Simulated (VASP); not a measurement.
# PtSe2 (C2/m) in VASP: a series of runs

The runs below take PtSe2 through single point, with PBEsol+D3(BJ).

Everything below comes from runs of VASP 6.6.1. Logs are shortened: lines on timing, memory, paths and dates and some standing lists are left out, and cuts for length are marked.

## Step 1: The cell of the first run

The structure is monoclinic, space group C2/m (No. 12). The conventional cell has a = 5.990 Å, b = 4.019 Å, c = 4.630 Å, α = 90.00°, β = 90.00°, γ = 90.00°. Pt (site symmetry 2/m) has 6 Se at 2.36 to 2.57 Å within 3.1 Å. Se (site symmetry m) has 3 Pt at 2.36 to 2.57 Å and 6 Se at 2.90 to 3.37 Å within 3.4 Å.

## Step 2: Single point, PBEsol+D3(BJ) (normal strain along x +0.0750, normal strain along y -0.0750)

The input, INCAR:

```
PREC = Accurate
ENCUT = 520
EDIFF = 1E-6
ISMEAR = 0
SIGMA = 0.15
LREAL = False
LASPH = True
NELM = 80
ALGO = Normal
ISIF = 2
LWAVE = False
LCHARG = True
GGA = PS
IVDW = 12
LELF = True
LVHAR = True
NBANDS = 18
```

The input, KPOINTS:

```
Automatic mesh
0
Gamma
  12 12 8
```

The input, POSCAR:

```
PtSe2
1.0
    4.0192794499      0.0000000000      0.0000000000
   -2.0096397250      2.9951053492      0.0000000000
    0.0000000000      0.0000000000      4.6296715343
Pt Se
1 2
Direct
    0.0000000000      0.0000000000      0.0000000000
    0.3333333333      0.6666666667      0.2721511594
    0.6666666667      0.3333333333      0.7278488406
```

Potentials or basis: VASP PAW PBE potentials, release 64 (Pt, Se).

Command:

```console
cat potpaw_PBE.64/Pt/POTCAR potpaw_PBE.64/Se/POTCAR > POTCAR
mpirun -np 1 vasp_std > vasp.out
```

OUTCAR:

```text
PREC = Accurate
   ENCUT = 520
   EDIFF = 1E-6
   ISMEAR = 0
   LREAL = False
   LASPH = True
   NELM = 80
   ISIF = 2
   GGA = PS
   IVDW = 12
 IVDW          = 12

 ion  position               nearest neighbor table
   1  0.000  0.000  0.000-   2 2.36   3 2.36   3 2.57   2 2.57   3 2.57   2 2.57
   2  0.333  0.667  0.272-   1 2.36   1 2.57   1 2.57
   3  0.667  0.333  0.728-   1 2.36   1 2.57   1 2.57

  Warning from LATTYP: Monoclinic adjustment (A1->A3, A2->A1, A3->A2)!
  LATTYP: Found a base centered orthorhombic cell.
 ALAT       =     4.0192794499
 B/A-ratio  =     1.4903692995
 C/A-ratio  =     1.1518660476

  Lattice vectors:

 A1 = (   2.0096397250,  -2.9951053492,   0.0000000000)
 A2 = (   2.0096397249,   2.9951053492,   0.0000000000)
 A3 = (   0.0000000000,   0.0000000000,   4.6296715343)

Analysis of symmetry for initial positions (statically):
=====================================================================
 Subroutine PRICEL returns:
 Original cell was already a primitive cell.

 Routine SETGRP: Setting up the symmetry group for a
 base centered orthorhombic supercell.

 Subroutine GETGRP returns: Found  4 space group operations
 (whereof  4 operations were pure point group operations)
 out of a pool of  8 trial point group operations.

The static configuration has the point symmetry C_2h.

Analysis of symmetry for dynamics (positions and initial velocities):
=====================================================================
 Subroutine PRICEL returns:
 Original cell was already a primitive cell.

 Routine SETGRP: Setting up the symmetry group for a
 base centered orthorhombic supercell.

 Subroutine GETGRP returns: Found  4 space group operations
 (whereof  4 operations were pure point group operations)
 out of a pool of  8 trial point group operations.

The dynamic configuration has the point symmetry C_2h.

 Subroutine INISYM returns: Found  4 space group operations
 (whereof  4 operations are pure point group operations),
 and found     1 'primitive' translations

----------------------------------------------------------------------------------------

                                     Primitive cell

  volume of cell :      55.7328

  direct lattice vectors                    reciprocal lattice vectors
     4.019279450  0.000000000  0.000000000     0.248800814  0.166939036  0.000000000
    -2.009639725  2.995105349  0.000000000     0.000000000  0.333878072  0.000000000
     0.000000000  0.000000000  4.629671534     0.000000000  0.000000000  0.215998045

  length of vectors
     4.019279450  3.606841815  4.629671534     0.299617234  0.333878072  0.215998045

  position of ions in fractional coordinates (direct lattice)
     0.000000000  0.000000000  0.000000000
     0.333333333  0.666666667  0.272151159
     0.666666667  0.333333333  0.727848841

  ion indices of the primitive-cell ions
   primitive index   ion index
                 1           1
                 2           2
                 3           3

----------------------------------------------------------------------------------------

 KPOINTS: Automatic mesh

Automatic generation of k-mesh.
 Grid dimensions read from file:
 generate k-points for:   12   12    8

 Generating k-lattice:

  Cartesian coordinates                     Fractional coordinates (reciprocal lattice)
     0.020733401  0.013911586  0.000000000     0.083333333 -0.000000000  0.000000000
     0.000000000  0.027823173  0.000000000     0.000000000  0.083333333  0.000000000
     0.000000000  0.000000000  0.026999756     0.000000000  0.000000000  0.125000000

  Length of vectors
     0.024968103  0.027823173  0.026999756

  Shift w.r.t. Gamma in fractional coordinates (k-lattice)
     0.000000000  0.000000000  0.000000000

 Subroutine IBZKPT returns following result:
 ===========================================

 Found    320 irreducible k-points:

 Following reciprocal coordinates:
            Coordinates               Weight
  0.000000  0.000000  0.000000      1.000000
  0.083333  0.000000  0.000000      4.000000
  0.166667  0.000000  0.000000      4.000000
  0.250000 -0.000000  0.000000      4.000000
  0.333333  0.000000  0.000000      4.000000
  0.416667  0.000000  0.000000      4.000000
[... 16 lines left out ...]
  0.333333  0.166667  0.000000      4.000000
  0.416667  0.166667  0.000000      4.000000
 [... further k-points ...]
   k-points           NKPTS =    320   k-points in BZ     NKDIM =    320   number of bands    NBANDS=     18
   number of dos      NEDOS =    301   number of ions     NIONS =      3
   total plane-waves  NPLWV =  30240
   dimension x,y,z NGX =    30 NGY =   28 NGZ =   36
   dimension x,y,z NGXF=    60 NGYF=   56 NGZF=   72
   ions per type =               1   2
   NGX,Y,Z   is equivalent  to a cutoff of  12.41, 12.91, 12.93 a.u.
   NGXF,Y,Z  is equivalent  to a cutoff of  24.82, 25.81, 25.85 a.u.
 SYSTEM =  unknown system
   PREC   = accura    normal or accurate (medium, high low for compatibility)
   ISTART =      0    job   : 0-new  1-cont  2-samecut
   ICHARG =      2    charge: 1-file 2-atom 10-const
   ISPIN  =      1    spin polarized calculation?
   LNONCOLLINEAR =      F non collinear calculations
   LSORBIT =      F    spin-orbit coupling
   LASPH  =      T    aspherical Exc in radial PAW
   ENCUT  =  520.0 eV  38.22 Ry    6.18 a.u.   7.47  6.71  8.61*2*pi/ulx,y,z
   NELM   =     80;   NELMIN=  2; NELMDL= -5     # of ELM steps
   EDIFF  = 0.1E-05   stopping-criterion for ELM
   LREAL  =      F    real-space projection
   EDIFFG = 0.1E-04   stopping-criterion for IOM
   NSW    =      0    number of steps for IOM
   IBRION =     -1    ionic relax: 0-MD 1-quasi-New 2-CG
   NFREE  =      0    steps in history (QN), initial steepest desc. (CG)
   ISIF   =      2    stress and relaxation
   ISYM   =      2    0-nonsym 1-usesym 2-fastsym
   POTIM  = 0.5000    time-step for ionic-motion
   TEBEG  =    0.0;   TEEND  =   0.0 temperature during run
   PSTRESS=    0.0 pullay stress
   NELECT =      22.0000    total number of electrons
   NUPDOWN=      -1.0000    fix difference up-down
   EMIN   =  10.00;   EMAX   =-10.00  energy-range for DOS
   EFERMI =   0.00;   METHOD = LEGACY
   ISMEAR =     0;   SIGMA  =   0.15  broadening in eV -4-tet -1-fermi 0-gaus
   EFERMI_NEDOS =   21; number of points for ismear=-14 and -15
   IALGO  =     38    algorithm
   IMIX   =      4    mixing-type and parameters
     AMIX     =   0.40;   BMIX     =  1.00
     AMIX_MAG =   1.60;   BMIX_MAG =  1.00
  volume/ion in A,a.u.               =      18.58       125.37
  Fermi-wavevector in a.u.,A,eV,Ry     =   1.200915  2.269400 19.622276  1.442197
  Thomas-Fermi vector in A             =   2.336738
   LORBIT       =      0    0 simple, 1 ext, 2 COOP (PROOUT), +10 PAW based schemes
   GGA     = PS    functional components
   LHFCALC =     F    Hartree Fock is set to
   AEXX    =    0.0000 exact exchange contribution
   IVDW    =    12    specifies the selected vdW correction
   LEPSILON=     F    determine dielectric tensor
   LRPA    =     F    only Hartree local field effects (RPA)
 non-spin polarized calculation
 Gauss-broadening in eV      SIGMA  =   0.15
  energy-cutoff  :      520.00
  volume of cell :       55.73
 maximum number of plane-waves:      1526
 NGX is ok and might be reduce to    30

 number of electron      21.9999996 magnetization

 Free energy of the ion-electron system (eV)
  ---------------------------------------------------
  ext. energy  EPLUGINS =         0.00000000
  ---------------------------------------------------
  free energy    TOTEN  =       -15.49626609 eV

  energy without entropy =      -15.48586261  energy(sigma->0) =      -15.49106435

 E-fermi :   7.3208     XC(G=0): -11.3289

 val. band max:        7.3155208908   @ k =  -0.3333  -0.0833   0.1250
 cond. band min:       7.3216777575   @ k =  -0.4167  -0.1667   0.1250
 fundamental gap:      0.0061568667
 Fermi energy:         7.3207997121

 k-point     1 :       0.0000    0.0000    0.0000
  band No.  band energies     occupation
      1      -8.8237      2.00000
      2      -5.1557      2.00000
      3      -0.1955      2.00000
      4       0.7986      2.00000
      5       0.8799      2.00000
      6       3.2663      2.00000
[... 10 lines left out ...]
     17      16.0188      0.00000
     18      18.7412      0.00000

 k-point     2 :       0.0833    0.0000    0.0000
  band No.  band energies     occupation
      1      -8.7498      2.00000
      2      -5.2113      2.00000
      3      -0.1068      2.00000
      4       0.8731      2.00000
      5       0.9311      2.00000
      6       3.1911      2.00000
[... 10 lines left out ...]
     17      15.9146      0.00000
     18      17.3994      0.00000

 k-point     3 :       0.1667    0.0000    0.0000
  band No.  band energies     occupation
      1      -8.5338      2.00000
      2      -5.3682      2.00000
      3       0.1492      2.00000
      4       1.0284      2.00000
      5       1.1194      2.00000
      6       2.8582      2.00000
[... 10 lines left out ...]
     17      16.0521      0.00000
     18      16.3388      0.00000

 k-point     4 :       0.2500   -0.0000    0.0000
  band No.  band energies     occupation
      1      -8.1939      2.00000
      2      -5.6049      2.00000
      3       0.5351      2.00000
      4       1.1951      2.00000
      5       1.3189      2.00000
      6       2.3048      2.00000
[... 375 lines left out ...]
      4       1.2603      2.00000
      5       1.8624      2.00000
      6       1.9270      2.00000
[... 10 lines left out ...]
     17      16.2133      0.00000
     18      16.4969      0.00000

 k-point    23 :       0.3333    0.1667    0.0000
  band No.  band energies     occupation
      1      -6.9960      2.00000
      2      -6.3456      2.00000
      3       0.2905      2.00000
      4       1.2170      2.00000
      5       1.9211      2.00000
      6       2.2635      2.00000
[... 10 lines left out ...]
     17      16.3118      0.00000
     18      17.0451      0.00000

 k-point    24 :       0.4167    0.1667    0.0000
  band No.  band energies     occupation
      1      -6.9695      2.00000
      2      -6.3307      2.00000
      3       0.1480      2.00000
      4       1.0423      2.00000
      5       1.8896      2.00000
      6       2.3793      2.00000
[... 10 lines left out ...]
     17      16.4759      0.00000
     18      17.4964      0.00000

 [... further k-points ...]

------------------------ aborting loop because EDIFF is reached ----------------------------------------

 Edisp (eV)   -1.40183

 E8    (eV) :    -0.9124

  FORCE on cell =-STRESS in cart. coord.  units (eV):
  Direction    XX          YY          ZZ          XY          YZ          ZX
  --------------------------------------------------------------------------------------
  -------------------------------------------------------------------------------------
  Total      -3.68538     6.08771     1.21856    -0.00000     3.72478    -0.00000
  in kB    -105.94556   175.00658    35.03063    -0.00000   107.07818    -0.00000
  external pressure =       34.70 kB  Pullay stress =        0.00 kB

 VOLUME and BASIS-vectors are now :
 -----------------------------------------------------------------------------
  energy-cutoff  :      520.00
  volume of cell :       55.73
      direct lattice vectors                 reciprocal lattice vectors
     4.019279450  0.000000000  0.000000000     0.248800814  0.166939036  0.000000000
    -2.009639725  2.995105349  0.000000000     0.000000000  0.333878072  0.000000000
     0.000000000  0.000000000  4.629671534     0.000000000  0.000000000  0.215998045

 POSITION                                       TOTAL-FORCE (eV/Angst)
 -----------------------------------------------------------------------------------
      0.00000      0.00000      0.00000         0.000000     -0.000000      0.000000
     -0.00000      1.99674      1.25997        -0.000000      0.901300      0.338048
      2.00964      0.99837      3.36970         0.000000     -0.901300     -0.338048
 -----------------------------------------------------------------------------------
    total drift:                                0.000000      0.000000     -0.000000

  FREE ENERGIE OF THE ION-ELECTRON SYSTEM (eV)
  ---------------------------------------------------
  free  energy   TOTEN  =       -16.8980918553 eV

  energy  without entropy=      -16.8876883702  energy(sigma->0) =      -16.89289011
```

Wall time 1.8 min (1 thread of Intel Xeon 6975P-C (Granite Rapids), shared host); peak memory 0.43 GiB.

What came out:

```yaml
Free_energy: -16.8981 eV
Pressure: 3.5 GPa
Largest_force: 0.963 eV/Å
Band_gap_on_the_k_mesh: zero (bands 11 and 12 overlap by 1.10 eV)
Dispersion_energy_per_atom: -0.467 eV
```

Forces in eV/Å, atoms in the order of the input:
```
Pt   0.000  0.000  0.000
Se   0.000  0.901  0.338
Se   0.000 -0.901 -0.338
```

Caveat: the cell differs from its parent crystal (normal strain along x +0.0750, normal strain along y -0.0750); the stress differs along the axes, from -11 to 18 GPa; the PAW data sets were made with another functional, which shifts forces and pressure a little; spin-orbit coupling is left out, which moves the levels of the heavy elements.

(Part 1 of 4 ends here.)

The gap in the log of VASP goes by the Fermi energy; the results here count the filled bands.